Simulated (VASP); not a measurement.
# Ni (Fm-3m) in VASP: further runs, part 2 of 2

VASP 6.6.1.

## (4) Single point, PBE, collinear spin, ferromagnetic start

This run uses another cell than the first one, of 10.90 Å³/atom, 1.004 times its volume.

Contents of INCAR:

```
SYSTEM = Ni
ALGO = Normal
EDIFF = 1E-6
ENCUT = 520
GGA = PE
ISIF = 2
ISMEAR = -1
ISPIN = 2
LASPH = .TRUE.
LCHARG = .TRUE.
LELF = .TRUE.
LMAXMIX = 4
LORBIT = 11
LREAL = .FALSE.
LVHAR = .TRUE.
LWAVE = .FALSE.
MAGMOM = 0.672
NBANDS = 15
NELM = 150
PREC = Accurate
SIGMA = 0.05
```

Contents of KPOINTS:

```
k-points
0
G
  9 9 9
  0 0 0
```

Contents of POSCAR:

```
Ni
1.0
    0.0000000000      1.7596893266      1.7596893266
    1.7596893266      0.0000000000      1.7596893266
    1.7596893266      1.7596893266      0.0000000000
Ni
1
Direct
    0.0000000000      0.0000000000      0.0000000000
```

On the command line:

```
$ cat potpaw_PBE.64/Ni/POTCAR > POTCAR
$ mpirun -np 1 vasp_std > vasp.out
```

Wall time 29 s (1 thread of AMD EPYC 7R13, shared host); peak memory 0.13 GiB.

Results (log left out):

* Free energy: -5.4823 eV
* Pressure: -1.0 GPa
* Net moment: 0.51 μB per cell
* Site moments: Ni +0.52 μB
* Valence electrons inside the program's atomic spheres: Ni 9.31

Levels at points of the mesh, in eV from the Fermi level:
Spin up:
| k point | band 1 | band 2 | band 3 | band 4 | band 5 | band 6 | band 7 | band 8 | band 9 | band 10 |
| --- | --- | --- | --- | --- | --- | --- | --- | --- | --- | --- |
| (0.00, 0.00, 0.00) | -8.96 | -2.34 | -2.34 | -2.34 | -1.16 | -1.16 | 23.74 | 27.60 | 27.60 | 27.60 |
Spin down:
```csv
k point,band 3,band 4,band 5,band 6,band 7,band 8
"(0.00, 0.00, 0.00)",-1.70,-1.70,-0.69,-0.69,23.57,27.56
```

## (5) Single point, PBE, collinear spin, ferromagnetic start

This run uses another cell than the first one, of 10.90 Å³/atom, 1.004 times its volume.

Contents of INCAR:

```
SYSTEM = Ni
PREC = Accurate
ENCUT = 520
EDIFF = 1E-6
ISMEAR = -1
SIGMA = 0.05
LREAL = .False.
LASPH = .True.
NELM = 150
ALGO = Normal
ISIF = 2
LWAVE = .False.
LCHARG = .False.
ISPIN = 2
MAGMOM = 0.672
LORBIT = 11
LMAXMIX = 4
GGA = PE
NBANDS = 15
```

Contents of KPOINTS:

```
Automatic mesh
0
Gamma
  12 12 12
  0 0 0
```

POSCAR is that of step 4.

On the command line:

```
$ cat potpaw_PBE.64/Ni/POTCAR > POTCAR
$ mpirun -np 1 vasp_std > vasp.out
```

Run time: 51 s. Hardware: 1 thread of AMD EPYC 7R13, shared host; peak memory 0.14 GiB.

The run converged. Its results:

| Property | Result |
| --- | --- |
| Free energy | -5.4765 eV |
| Pressure | 0.2 GPa |
| Net moment | 0.67 μB per cell |
| Site moments | Ni +0.68 μB |
| Valence electrons inside the program's atomic spheres | Ni 9.31 |

Levels at points of the mesh, in eV from the Fermi level:
Spin up:
| k point | band 3 | band 4 | band 5 | band 6 | band 7 | band 8 |
| --- | --- | --- | --- | --- | --- | --- |
| (0.00, 0.00, 0.00) | -2.46 | -2.46 | -1.28 | -1.28 | 23.72 | 27.56 |
| (0.50, 0.00, 0.00) | -2.44 | -0.64 | -0.64 | -0.28 | 5.64 | 22.21 |
| (0.50, 0.50, 0.00) | -0.58 | -0.51 | -0.51 | 2.45 | 9.20 | 14.81 |
Spin down:
```csv
k point,band 2,band 3,band 4,band 5,band 6,band 7
"(0.00, 0.00, 0.00)",-1.66,-1.66,-1.66,-0.65,-0.65,23.55
"(0.50, 0.00, 0.00)",-1.78,-1.78,-0.35,0.17,0.17,6.09
"(0.50, 0.50, 0.00)",-3.55,0.08,0.41,0.41,2.41,9.46
```

## (6) Single point, PBE

Contents of INCAR:

```
ALGO = Normal
EDIFF = 1E-6
ENCUT = 520
GGA = PE
ISIF = 2
ISMEAR = -1
LASPH = T
LCHARG = F
LREAL = F
LWAVE = F
NBANDS = 11
NELM = 100
PREC = Accurate
SIGMA = 0.1
```

Contents of KPOINTS:

```
k-points
0
Gamma
  25 25 25
```

Contents of POSCAR:

```
Ni
1.0
    0.0000000000      1.7572466680      1.7572466680
    1.7572466680      0.0000000000      1.7572466680
    1.7572466680      1.7572466680      0.0000000000
Ni
1
Direct
    0.0000000000      0.0000000000      0.0000000000
```

Potentials or basis: VASP PAW PBE potentials, release 64 (Ni).

On the command line:

```
$ cat potpaw_PBE.64/Ni/POTCAR > POTCAR
$ mpirun -np 1 vasp_std > vasp.out
```

OUTCAR:

```text
EDIFF = 1E-6
   ENCUT = 520
   GGA = PE
   ISIF = 2
   ISMEAR = -1
   LASPH = T
   LREAL = F
   NELM = 100
   PREC = Accurate

 ion  position               nearest neighbor table
   1  0.000  0.000  0.000-

  LATTYP: Found a face centered cubic cell.
 ALAT       =     3.5144933360

  Lattice vectors:

 A1 = (   0.0000000000,   1.7572466680,   1.7572466680)
 A2 = (   1.7572466680,   0.0000000000,   1.7572466680)
 A3 = (   1.7572466680,   1.7572466680,   0.0000000000)

Analysis of symmetry for initial positions (statically):
=====================================================================
 Subroutine PRICEL returns:
 Original cell was already a primitive cell.

 Routine SETGRP: Setting up the symmetry group for a
 face centered cubic supercell.

 Subroutine GETGRP returns: Found 48 space group operations
 (whereof 48 operations were pure point group operations)
 out of a pool of 48 trial point group operations.

The static configuration has the point symmetry O_h .

Analysis of symmetry for dynamics (positions and initial velocities):
=====================================================================
 Subroutine PRICEL returns:
 Original cell was already a primitive cell.

 Routine SETGRP: Setting up the symmetry group for a
 face centered cubic supercell.

 Subroutine GETGRP returns: Found 48 space group operations
 (whereof 48 operations were pure point group operations)
 out of a pool of 48 trial point group operations.

The dynamic configuration has the point symmetry O_h .

 Subroutine INISYM returns: Found 48 space group operations
 (whereof 48 operations are pure point group operations),
 and found     1 'primitive' translations

----------------------------------------------------------------------------------------

                                     Primitive cell

  volume of cell :      10.8525

  direct lattice vectors                    reciprocal lattice vectors
     0.000000000  1.757246668  1.757246668    -0.284536035  0.284536035  0.284536035
     1.757246668  0.000000000  1.757246668     0.284536035 -0.284536035  0.284536035
     1.757246668  1.757246668  0.000000000     0.284536035  0.284536035 -0.284536035

  length of vectors
     2.485122070  2.485122070  2.485122070     0.492830870  0.492830870  0.492830870

  position of ions in fractional coordinates (direct lattice)
     0.000000000  0.000000000  0.000000000

  ion indices of the primitive-cell ions
   primitive index   ion index
                 1           1

----------------------------------------------------------------------------------------

 KPOINTS: k-points

Automatic generation of k-mesh.
 Grid dimensions read from file:
 generate k-points for:   25   25   25

 Generating k-lattice:

  Cartesian coordinates                     Fractional coordinates (reciprocal lattice)
    -0.011381441  0.011381441  0.011381441     0.040000000  0.000000000  0.000000000
     0.011381441 -0.011381441  0.011381441     0.000000000  0.040000000  0.000000000
     0.011381441  0.011381441 -0.011381441     0.000000000  0.000000000  0.040000000

  Length of vectors
     0.019713235  0.019713235  0.019713235

  Shift w.r.t. Gamma in fractional coordinates (k-lattice)
     0.000000000  0.000000000  0.000000000

 Subroutine IBZKPT returns following result:
 ===========================================

 Found    455 irreducible k-points:

 Following reciprocal coordinates:
            Coordinates               Weight
  0.000000  0.000000  0.000000      1.000000
  0.040000  0.000000  0.000000      8.000000
  0.080000  0.000000  0.000000      8.000000
  0.120000  0.000000  0.000000      8.000000
  0.160000  0.000000  0.000000      8.000000
  0.200000  0.000000  0.000000      8.000000
[... 16 lines left out ...]
  0.400000  0.040000  0.000000     24.000000
  0.440000  0.040000  0.000000     24.000000
 [... further k-points ...]
   k-points           NKPTS =    455   k-points in BZ     NKDIM =    455   number of bands    NBANDS=     11
   number of dos      NEDOS =    301   number of ions     NIONS =      1
   total plane-waves  NPLWV =   5832
   dimension x,y,z NGX =    18 NGY =   18 NGZ =   18
   dimension x,y,z NGXF=    36 NGYF=   36 NGZF=   36
   ions per type =               1
   NGX,Y,Z   is equivalent  to a cutoff of  12.04, 12.04, 12.04 a.u.
   NGXF,Y,Z  is equivalent  to a cutoff of  24.08, 24.08, 24.08 a.u.
 SYSTEM =  unknown system
   PREC   = accura    normal or accurate (medium, high low for compatibility)
   ISTART =      0    job   : 0-new  1-cont  2-samecut
   ICHARG =      2    charge: 1-file 2-atom 10-const
   ISPIN  =      1    spin polarized calculation?
   LNONCOLLINEAR =      F non collinear calculations
   LSORBIT =      F    spin-orbit coupling
   LASPH  =      T    aspherical Exc in radial PAW
   ENCUT  =  520.0 eV  38.22 Ry    6.18 a.u.   4.62  4.62  4.62*2*pi/ulx,y,z
   NELM   =    100;   NELMIN=  2; NELMDL= -5     # of ELM steps
   EDIFF  = 0.1E-05   stopping-criterion for ELM
   LREAL  =      F    real-space projection
   EDIFFG = 0.1E-04   stopping-criterion for IOM
   NSW    =      0    number of steps for IOM
   IBRION =     -1    ionic relax: 0-MD 1-quasi-New 2-CG
   NFREE  =      0    steps in history (QN), initial steepest desc. (CG)
   ISIF   =      2    stress and relaxation
   ISYM   =      2    0-nonsym 1-usesym 2-fastsym
   POTIM  = 0.5000    time-step for ionic-motion
   TEBEG  =    0.0;   TEEND  =   0.0 temperature during run
   PSTRESS=    0.0 pullay stress
   NELECT =      10.0000    total number of electrons
   NUPDOWN=      -1.0000    fix difference up-down
   EMIN   =  10.00;   EMAX   =-10.00  energy-range for DOS
   EFERMI =   0.00;   METHOD = LEGACY
   ISMEAR =    -1;   SIGMA  =   0.10  broadening in eV -4-tet -1-fermi 0-gaus
   EFERMI_NEDOS =   21; number of points for ismear=-14 and -15
   IALGO  =     38    algorithm
   IMIX   =      4    mixing-type and parameters
     AMIX     =   0.40;   BMIX     =  1.00
     AMIX_MAG =   1.60;   BMIX_MAG =  1.00
  volume/ion in A,a.u.               =      10.85        73.24
  Fermi-wavevector in a.u.,A,eV,Ry     =   1.593060  3.010447 34.529407  2.537840
  Thomas-Fermi vector in A             =   2.691349
   LORBIT       =      0    0 simple, 1 ext, 2 COOP (PROOUT), +10 PAW based schemes
   GGA     = PE    functional components
   LHFCALC =     F    Hartree Fock is set to
   AEXX    =    0.0000 exact exchange contribution
   IVDW    =     0    specifies the selected vdW correction
   LEPSILON=     F    determine dielectric tensor
   LRPA    =     F    only Hartree local field effects (RPA)
 non-spin polarized calculation
  energy-cutoff  :      520.00
  volume of cell :       10.85
 maximum number of plane-waves:       303
   NGX =  9   NGY =  9   NGZ =  9

 number of electron      10.0000013 magnetization

 Free energy of the ion-electron system (eV)
  ---------------------------------------------------
  ext. energy  EPLUGINS =         0.00000000
  ---------------------------------------------------
  free energy    TOTEN  =        -5.46547880 eV

  energy without entropy =       -5.37778026  energy(sigma->0) =       -5.42162953

 E-fermi :   9.2482     XC(G=0): -13.2691

 val. band max:        9.2477886836   @ k =   0.4400   0.2800   0.0000
 cond. band min:       9.2496120972   @ k =  -0.4000   0.4000   0.0400
 fundamental gap:      0.0018234136
 Fermi energy:         9.2481690696

 k-point     1 :       0.0000    0.0000    0.0000
  band No.  band energies     occupation
      1       0.3669      2.00000
      2       7.3698      2.00000
      3       7.3698      2.00000
      4       7.3698      2.00000
      5       8.4681      1.99918
      6       8.4681      1.99918
      7      33.0767      0.00000
      8      37.0282      0.00000
      9      37.0282      0.00000
     10      37.0282      0.00000
     11      40.0409      0.00000

 k-point     2 :       0.0400    0.0000    0.0000
  band No.  band energies     occupation
      1       0.4298      2.00000
      2       7.3522      2.00000
      3       7.3844      2.00000
      4       7.3844      2.00000
      5       8.4617      1.99923
      6       8.4617      1.99923
      7      32.9140      0.00000
      8      36.0337      0.00000
      9      36.8714      0.00000
     10      36.8714      0.00000
     11      40.2699      0.00000
[... 295 lines left out ...]
 k-point    24 :       0.4400    0.0400    0.0000
  band No.  band energies     occupation
      1       4.7088      2.00000
      2       7.3219      2.00000
      3       7.3832      2.00000
      4       8.1715      1.99996
      5       9.1688      1.37712
      6       9.3451      0.54998
      7      16.5444      0.00000
      8      31.4776      0.00000
      9      33.2327      0.00000
     10      34.2161      0.00000
     11      37.5754      0.00000

 [... further k-points ...]
[... 5 lines left out ...]
  --------------------------------------------------------------------------------------
  -------------------------------------------------------------------------------------
  Total        0.0060781      0.0060781      0.0060781     -0.0000000     -0.0000000     -0.0000000
  in kB        0.8973268      0.8973268      0.8973268     -0.0000000     -0.0000000     -0.0000000
  external PRESSURE =       0.8973268 kB  Pullay stress =       0.0000000 kB

 VOLUME and BASIS-vectors are now :
 -----------------------------------------------------------------------------
  energy-cutoff  :      520.00
  volume of cell :       10.85
      direct lattice vectors                 reciprocal lattice vectors
     0.000000000  1.757246668  1.757246668    -0.284536035  0.284536035  0.284536035
     1.757246668  0.000000000  1.757246668     0.284536035 -0.284536035  0.284536035
     1.757246668  1.757246668  0.000000000     0.284536035  0.284536035 -0.284536035

 POSITION                                       TOTAL-FORCE (eV/Angst)
 -----------------------------------------------------------------------------------
      0.00000      0.00000      0.00000         0.000000      0.000000      0.000000
 -----------------------------------------------------------------------------------
    total drift:                                0.000000     -0.000000     -0.000000

  FREE ENERGIE OF THE ION-ELECTRON SYSTEM (eV)
  ---------------------------------------------------
  free  energy   TOTEN  =        -5.4654787966 eV

  energy  without entropy=       -5.3777802625  energy(sigma->0) =       -5.42162953
```

Run time: 71 s. Hardware: 1 thread of AMD EPYC 7R13, shared host; peak memory 0.16 GiB.

Results:

* Free energy: -5.4655 eV
* Pressure: 0.1 GPa
* Band gap on the k mesh: zero (band 5 reaches 9.39 eV, above the bottom of band 6 at 8.43 eV)

Levels at points of the mesh, in eV from the Fermi level:
```tsv
k point	band 1	band 2	band 3	band 4	band 5	band 6	band 7	band 8	band 9	band 10
(0.00, 0.00, 0.00)	-8.88	-1.88	-1.88	-1.88	-0.78	-0.78	23.83	27.78	27.78	27.78
```

Caveat: the run has no spin polarisation.

## (7) Summary

```csv
spin,cell,k mesh,smearing,gap on the mesh (eV),pressure (GPa),moment (μB)
off,"a = 2.485 Å, angles 60.0°, 1 atom",15 × 15 × 15,methfessel-paxton 0.3 eV,none,-0.5,-
off,"a = 2.485 Å, angles 60.0°, 1 atom",15 × 15 × 15,methfessel-paxton 1 eV,none,-0.7,-
"collinear, ferromagnetic start","a = 2.489 Å, angles 60.0°, 1 atom",9 × 9 × 9,fermi-dirac 0.05 eV,none,-1.0,0.51
"collinear, ferromagnetic start","a = 2.489 Å, angles 60.0°, 1 atom",12 × 12 × 12,fermi-dirac 0.05 eV,none,0.2,0.67
off,"a = 2.485 Å, angles 60.0°, 1 atom",25 × 25 × 25,fermi-dirac 0.1 eV,none,0.1,-
```

Alike in all rows: task single point; level PBE; potentials or basis VASP PAW PBE potentials, release 64 (Ni); cutoff (eV) 520.

Every run on the cell as given and a fine mesh finds a metal.

Total energies depend on the potentials used, so only differences within one code and one set of settings carry meaning.
